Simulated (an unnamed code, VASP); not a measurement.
# SnSe2 in VASP and in the unnamed code

```
Sn Se
1.0
     3.81100    0.00000    0.00000
    -1.90550    3.30042    0.00000
     0.00000    0.00000    6.13600
Sn Se
1 2
Direct
  0.00000 0.00000 0.00000
  0.33333 0.66667 0.24900
  0.66667 0.33333 0.75100
```

Alike in both runs: task relaxation of cell and atoms; functional r2SCAN; k mesh 9 × 9 × 6; occupations gaussian, width 0.02 eV; no spin polarisation.

|  | VASP | unnamed code |
| --- | --- | --- |
| version | VASP 6.6.1 | unnamed code |
| potentials or method | VASP PAW PBE potentials, release 64 (Sn_d, Se) | scalar-relativistic, plane waves, PAW |
| plane-wave cutoff (eV) | 600 | 500 |
| valence electrons in the cell | 26 | 46 |

|  | VASP | unnamed code | unnamed code less VASP |
| --- | --- | --- | --- |
| gap on the k mesh at the Fermi level, each at its own relaxed structure (eV) | 1.03 | 1.03 | -0.004 |
| relaxed volume (Å³/atom) | 27.86 | 27.79 | -0.065 |
| relaxed length of the cell vector where the two differ most in proportion (Å) | 6.535 | 6.526 | -0.0090 |

VASP's potentials were made for PBE, not for r2SCAN. VASP's potentials hold 26 valence electrons a cell and the unnamed code's 46, so a difference there can come from the potentials and not from the codes.

Cost of the runs:

- unnamed code: 22 s of wall time on 2 threads of an AMD EPYC 9R45 (Zen 5), started by `dft run input.yaml --threads 2 --pin off --max-ram 5120MiB --backend cpu --events-out ev --progress --plain --runs-dir out`.

Each time is that of a single run on a shared host, so it is rough. The unnamed code's time covers its whole relaxation, of 9 steps. The unnamed code was a development build.
